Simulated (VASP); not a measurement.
# Ni (Fm-3m) in VASP: single point with LDA

Aim: the single point of Ni with LDA.

Program: VASP 6.6.1. These are calculated values, not measurements. Logs are shortened: lines on timing, memory, paths and dates and some standing lists are left out, and cuts for length are marked.

## Step 1: The cell of the first run

The structure is cubic, space group Fm-3m (No. 225). Conventional cell: a = 3.424 Å, b = 3.424 Å, c = 3.424 Å, α = 90.00°, β = 90.00°, γ = 90.00°. Within 3.2 Å of Ni (site symmetry m-3m) lie 12 Ni at 2.42 Å.

## Step 2: Single point, LDA, collinear spin, ferromagnetic start

Contents of INCAR:

```
PREC = Accurate
ENCUT = 600
EDIFF = 1E-6
ISMEAR = 0
SIGMA = 0.1
LREAL = False
LASPH = True
NELM = 200
ALGO = Normal
ISIF = 2
LWAVE = False
LCHARG = False
ISPIN = 2
MAGMOM = 0.78
LORBIT = 11
LMAXMIX = 4
GGA = CA
NBANDS = 15
GGA_COMPAT = False
```

Contents of KPOINTS:

```
Automatic mesh
0
Gamma
  20 20 20
```

Contents of POSCAR:

```
Ni
1.0
    0.0000000000      1.7121891414      1.7121891414
    1.7121891414      0.0000000000      1.7121891414
    1.7121891414      1.7121891414      0.0000000000
Ni
1
Direct
    0.0000000000      0.0000000000      0.0000000000
```

Potentials or basis: VASP PAW LDA potentials, release 64 (Ni).

Launch:

```bash
cat potpaw_LDA.64/Ni/POTCAR > POTCAR
mpirun -np 1 vasp_std > vasp.out
```

OUTCAR:

```text
PREC = Accurate
   ENCUT = 600
   EDIFF = 1E-6
   ISMEAR = 0
   LREAL = False
   LASPH = True
   NELM = 200
   ISIF = 2
   ISPIN = 2
   LORBIT = 11
   GGA = CA

 ion  position               nearest neighbor table
   1  0.000  0.000  0.000-

  LATTYP: Found a face centered cubic cell.
 ALAT       =     3.4243782828

  Lattice vectors:

 A1 = (   0.0000000000,   1.7121891414,   1.7121891414)
 A2 = (   1.7121891414,   0.0000000000,   1.7121891414)
 A3 = (   1.7121891414,   1.7121891414,   0.0000000000)

Analysis of symmetry for initial positions (statically):
=====================================================================
 Subroutine PRICEL returns:
 Original cell was already a primitive cell.

 Routine SETGRP: Setting up the symmetry group for a
 face centered cubic supercell.

 Subroutine GETGRP returns: Found 48 space group operations
 (whereof 48 operations were pure point group operations)
 out of a pool of 48 trial point group operations.

The static configuration has the point symmetry O_h .

Analysis of symmetry for dynamics (positions and initial velocities):
=====================================================================
 Subroutine PRICEL returns:
 Original cell was already a primitive cell.

 Routine SETGRP: Setting up the symmetry group for a
 face centered cubic supercell.

 Subroutine GETGRP returns: Found 48 space group operations
 (whereof 48 operations were pure point group operations)
 out of a pool of 48 trial point group operations.

The dynamic configuration has the point symmetry O_h .

Analysis of structural, dynamic, and magnetic symmetry:
=====================================================================
 Subroutine PRICEL returns:
 Original cell was already a primitive cell.

 Routine SETGRP: Setting up the symmetry group for a
 face centered cubic supercell.

 Subroutine GETGRP returns: Found 48 space group operations
 (whereof 48 operations were pure point group operations)
 out of a pool of 48 trial point group operations.

The overall configuration has the point symmetry O_h .

 Subroutine INISYM returns: Found 48 space group operations
 (whereof 48 operations are pure point group operations),
 and found     1 'primitive' translations

----------------------------------------------------------------------------------------

                                     Primitive cell

  volume of cell :      10.0389

  direct lattice vectors                    reciprocal lattice vectors
     0.000000000  1.712189141  1.712189141    -0.292023812  0.292023812  0.292023812
     1.712189141  0.000000000  1.712189141     0.292023812 -0.292023812  0.292023812
     1.712189141  1.712189141  0.000000000     0.292023812  0.292023812 -0.292023812

  length of vectors
     2.421401105  2.421401105  2.421401105     0.505800079  0.505800079  0.505800079

  position of ions in fractional coordinates (direct lattice)
     0.000000000  0.000000000  0.000000000

  ion indices of the primitive-cell ions
   primitive index   ion index
                 1           1

----------------------------------------------------------------------------------------

 KPOINTS: Automatic mesh

Automatic generation of k-mesh.
 Grid dimensions read from file:
 generate k-points for:   20   20   20

 Generating k-lattice:

  Cartesian coordinates                     Fractional coordinates (reciprocal lattice)
    -0.014601191  0.014601191  0.014601191     0.050000000  0.000000000  0.000000000
     0.014601191 -0.014601191  0.014601191     0.000000000  0.050000000  0.000000000
     0.014601191  0.014601191 -0.014601191     0.000000000  0.000000000  0.050000000

  Length of vectors
     0.025290004  0.025290004  0.025290004

  Shift w.r.t. Gamma in fractional coordinates (k-lattice)
     0.000000000  0.000000000  0.000000000

 Subroutine IBZKPT returns following result:
 ===========================================

 Found    256 irreducible k-points:

 Following reciprocal coordinates:
            Coordinates               Weight
  0.000000  0.000000  0.000000      1.000000
  0.050000  0.000000  0.000000      8.000000
  0.100000  0.000000  0.000000      8.000000
  0.150000  0.000000  0.000000      8.000000
  0.200000  0.000000  0.000000      8.000000
  0.250000  0.000000  0.000000      8.000000
[... 16 lines left out ...]
 -0.400000  0.050000  0.000000     24.000000
 -0.350000  0.050000  0.000000     24.000000
 [... further k-points ...]
   k-points           NKPTS =    256   k-points in BZ     NKDIM =    256   number of bands    NBANDS=     15
   number of dos      NEDOS =    301   number of ions     NIONS =      1
   total plane-waves  NPLWV =   8000
   dimension x,y,z NGX =    20 NGY =   20 NGZ =   20
   dimension x,y,z NGXF=    40 NGYF=   40 NGZF=   40
   ions per type =               1
   NGX,Y,Z   is equivalent  to a cutoff of  13.73, 13.73, 13.73 a.u.
   NGXF,Y,Z  is equivalent  to a cutoff of  27.46, 27.46, 27.46 a.u.
 SYSTEM =  unknown system
   PREC   = accura    normal or accurate (medium, high low for compatibility)
   ISTART =      0    job   : 0-new  1-cont  2-samecut
   ICHARG =      2    charge: 1-file 2-atom 10-const
   ISPIN  =      2    spin polarized calculation?
   LNONCOLLINEAR =      F non collinear calculations
   LSORBIT =      F    spin-orbit coupling
   LASPH  =      T    aspherical Exc in radial PAW
   ENCUT  =  600.0 eV  44.10 Ry    6.64 a.u.   4.84  4.84  4.84*2*pi/ulx,y,z
   NELM   =    200;   NELMIN=  2; NELMDL= -5     # of ELM steps
   EDIFF  = 0.1E-05   stopping-criterion for ELM
   LREAL  =      F    real-space projection
   EDIFFG = 0.1E-04   stopping-criterion for IOM
   NSW    =      0    number of steps for IOM
   IBRION =     -1    ionic relax: 0-MD 1-quasi-New 2-CG
   NFREE  =      0    steps in history (QN), initial steepest desc. (CG)
   ISIF   =      2    stress and relaxation
   ISYM   =      2    0-nonsym 1-usesym 2-fastsym
   POTIM  = 0.5000    time-step for ionic-motion
   TEBEG  =    0.0;   TEEND  =   0.0 temperature during run
   PSTRESS=    0.0 pullay stress
   NELECT =      10.0000    total number of electrons
   NUPDOWN=      -1.0000    fix difference up-down
   EMIN   =  10.00;   EMAX   =-10.00  energy-range for DOS
   EFERMI =   0.00;   METHOD = LEGACY
   ISMEAR =     0;   SIGMA  =   0.10  broadening in eV -4-tet -1-fermi 0-gaus
   EFERMI_NEDOS =   21; number of points for ismear=-14 and -15
   IALGO  =     38    algorithm
   IMIX   =      4    mixing-type and parameters
     AMIX     =   0.40;   BMIX     =  1.00
     AMIX_MAG =   1.60;   BMIX_MAG =  1.00
  volume/ion in A,a.u.               =      10.04        67.75
  Fermi-wavevector in a.u.,A,eV,Ry     =   1.634982  3.089669 36.370653  2.673168
  Thomas-Fermi vector in A             =   2.726531
   LORBIT       =     11    0 simple, 1 ext, 2 COOP (PROOUT), +10 PAW based schemes
   GGA     = CA    functional components
   LHFCALC =     F    Hartree Fock is set to
   AEXX    =    0.0000 exact exchange contribution
   IVDW    =     0    specifies the selected vdW correction
   LEPSILON=     F    determine dielectric tensor
   LRPA    =     F    only Hartree local field effects (RPA)
 spin polarized calculation
 Gauss-broadening in eV      SIGMA  =   0.10
  energy-cutoff  :      600.00
  volume of cell :       10.04
 maximum number of plane-waves:       344
   NGX =  9   NGY =  9   NGZ =  9

 number of electron      10.0000000 magnetization       0.7800000

 number of electron       9.9999993 magnetization       0.5997324

 Free energy of the ion-electron system (eV)
  ---------------------------------------------------
  ext. energy  EPLUGINS =         0.00000000
  ---------------------------------------------------
  free energy    TOTEN  =        -6.58293353 eV

  energy without entropy =       -6.57428745  energy(sigma->0) =       -6.57861049

 E-fermi :  10.2211     XC(G=0): -14.0962

 val. band max:       10.2185625597   @ k =   0.4500   0.1500   0.0500
 cond. band min:      10.2240362702   @ k =   0.5000   0.3500   0.1000
 fundamental gap:      0.0054737105
 Fermi energy:        10.2210685060

 spin component 1

 k-point     1 :       0.0000    0.0000    0.0000
  band No.  band energies     occupation
      1       0.6663      1.00000
      2       7.6542      1.00000
      3       7.6542      1.00000
      4       7.6542      1.00000
      5       8.9478      1.00000
      6       8.9478      1.00000
      7      34.6749      0.00000
      8      39.0736      0.00000
      9      39.0736      0.00000
     10      39.0736      0.00000
     11      42.3344      0.00000
     12      42.3344      0.00000
     13      42.3344      0.00000
     14      45.3029      0.00000
     15      52.2409      0.00000
[... 397 lines left out ...]
 k-point    24 :      -0.3500    0.0500    0.0000
  band No.  band energies     occupation
      1       4.6395      1.00000
      2       7.7236      1.00000
      3       7.7849      1.00000
      4       7.9008      1.00000
      5       9.3555      1.00000
      6       9.7432      1.00000
      7      20.0723      0.00000
      8      32.8314      0.00000
      9      35.4012      0.00000
     10      37.5555      0.00000
     11      39.5036      0.00000
     12      41.4129      0.00000
     13      46.0069      0.00000
     14      52.9179      0.00000
     15      54.0039      0.00000

 [... further k-points ...]

 spin component 2

 k-point     1 :       0.0000    0.0000    0.0000
  band No.  band energies     occupation
      1       0.7142      1.00000
      2       8.2667      1.00000
      3       8.2667      1.00000
      4       8.2667      1.00000
      5       9.5140      1.00000
      6       9.5140      1.00000
      7      34.6655      0.00000
      8      39.1229      0.00000
      9      39.1229      0.00000
     10      39.1229      0.00000
     11      42.5076      0.00000
     12      42.5076      0.00000
     13      42.5076      0.00000
     14      45.2864      0.00000
     15      52.4341      0.00000
[... 397 lines left out ...]
 k-point    24 :      -0.3500    0.0500    0.0000
  band No.  band energies     occupation
      1       4.8756      1.00000
      2       8.2217      1.00000
      3       8.2925      1.00000
      4       8.3456      1.00000
      5       9.9882      0.99951
      6      10.3513      0.03272
      7      20.3367      0.00000
      8      32.8837      0.00000
      9      35.4851      0.00000
     10      37.6910      0.00000
     11      39.6294      0.00000
     12      41.5202      0.00000
     13      46.1446      0.00000
     14      53.0459      0.00000
     15      54.5898      0.00000

 [... further k-points ...]

------------------------ aborting loop because EDIFF is reached ----------------------------------------

  FORCE on cell =-STRESS in cart. coord.  units (eV):
  Direction    XX          YY          ZZ          XY          YZ          ZX
  --------------------------------------------------------------------------------------
  -------------------------------------------------------------------------------------
  Total       -0.0214698     -0.0214698     -0.0214698     -0.0000000      0.0000000      0.0000000
  in kB       -3.4265211     -3.4265211     -3.4265211     -0.0000000      0.0000000      0.0000000
  external PRESSURE =      -3.4265211 kB  Pullay stress =       0.0000000 kB

 VOLUME and BASIS-vectors are now :
 -----------------------------------------------------------------------------
  energy-cutoff  :      600.00
  volume of cell :       10.04
      direct lattice vectors                 reciprocal lattice vectors
     0.000000000  1.712189141  1.712189141    -0.292023812  0.292023812  0.292023812
     1.712189141  0.000000000  1.712189141     0.292023812 -0.292023812  0.292023812
     1.712189141  1.712189141  0.000000000     0.292023812  0.292023812 -0.292023812

 POSITION                                       TOTAL-FORCE (eV/Angst)
 -----------------------------------------------------------------------------------
      0.00000      0.00000      0.00000        -0.000000     -0.000000     -0.000000
 -----------------------------------------------------------------------------------
    total drift:                                0.000000      0.000000      0.000000

  FREE ENERGIE OF THE ION-ELECTRON SYSTEM (eV)
  ---------------------------------------------------
  free  energy   TOTEN  =        -6.5829335256 eV

  energy  without entropy=       -6.5742874501  energy(sigma->0) =       -6.57861049

 total charge

# of ion       s       p       d       tot
------------------------------------------
    1        0.535   0.572   8.366   9.474

 magnetization (x)

# of ion       s       p       d       tot
------------------------------------------
    1       -0.005  -0.019   0.623   0.600
```

Wall time 76 s (1 thread of Intel Xeon (Emerald Rapids), shared host); peak memory 0.18 GiB.

What came out:

| Property | Result |
| --- | --- |
| Free energy | -6.5829 eV |
| Pressure | -0.3 GPa |
| Net moment | 0.60 μB per cell |
| Site moments | Ni +0.60 μB |
| Valence electrons inside the program's atomic spheres | Ni 9.47 |

Levels at points of the mesh, in eV from the Fermi level:
Spin up:
```
           k point  band 2  band 3  band 4  band 5  band 6  band 7  band 8  band 9
(0.00, 0.00, 0.00)   -2.57   -2.57   -2.57   -1.27   -1.27   24.45   28.85   28.85
(0.50, 0.00, 0.00)   -2.58   -2.58   -0.49   -0.49   -0.40    6.32   22.94   25.99
(0.50, 0.50, 0.00)   -4.58   -0.46   -0.32   -0.32    2.51   10.02   15.54   15.54
```
Spin down:
| k point | band 1 | band 2 | band 3 | band 4 | band 5 | band 6 | band 7 | band 8 | band 9 | band 10 |
| --- | --- | --- | --- | --- | --- | --- | --- | --- | --- | --- |
| (0.00, 0.00, 0.00) | -9.51 | -1.95 | -1.95 | -1.95 | -0.71 | -0.71 | 24.44 | 28.90 | 28.90 | 28.90 |
| (0.50, 0.00, 0.00) | -4.87 | -2.03 | -2.03 | -0.37 | 0.16 | 0.16 | 6.70 | 22.92 | 26.11 | 26.11 |
| (0.50, 0.50, 0.00) | -4.77 | -4.07 | 0.13 | 0.39 | 0.39 | 2.56 | 10.31 | 15.61 | 15.61 | 21.10 |
